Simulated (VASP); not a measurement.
TaC:

```
Ta C
1.0
     0.00000    2.20808    2.20808
     2.20808    0.00000    2.20808
     2.20808    2.20808    0.00000
Ta C
1 1
Cartesian
  0.0000 0.0000 0.0000
  2.2081 2.2081 2.2081
```

This cell differs from its parent crystal: volume scaled by 0.98.

Base run:

```yaml
Program: VASP 6.6.1
Functional: PBEsol
Potentials_or_basis: VASP PAW PBE potentials, release 64 (Ta_pv, C)
Cutoff: 600 eV
k_mesh: 10 × 10 × 10
Occupations: fermi-dirac, width 0.05 eV
Spin: no spin polarisation
```

Its results: pressure 6.4 GPa.

The run is repeated on the same cell with these changes: functional from PBEsol to LDA; potentials or basis from VASP PAW PBE potentials, release 64 (Ta_pv, C) to VASP PAW LDA potentials, release 64 (Ta_pv, C). What comes out?

Pressure 1.1 GPa.

Caveats: the PAW data sets were made with another functional, which shifts forces and pressure a little (some runs).

Wall time of the runs with 2 atoms in the input: LDA single point, 18 s; PBEsol single point, 25 s. They ran on one MPI rank of Intel Xeon Platinum 8488C (Sapphire Rapids). The times give a sense of scale, and aren't a controlled comparison. The hosts were shared with other jobs.
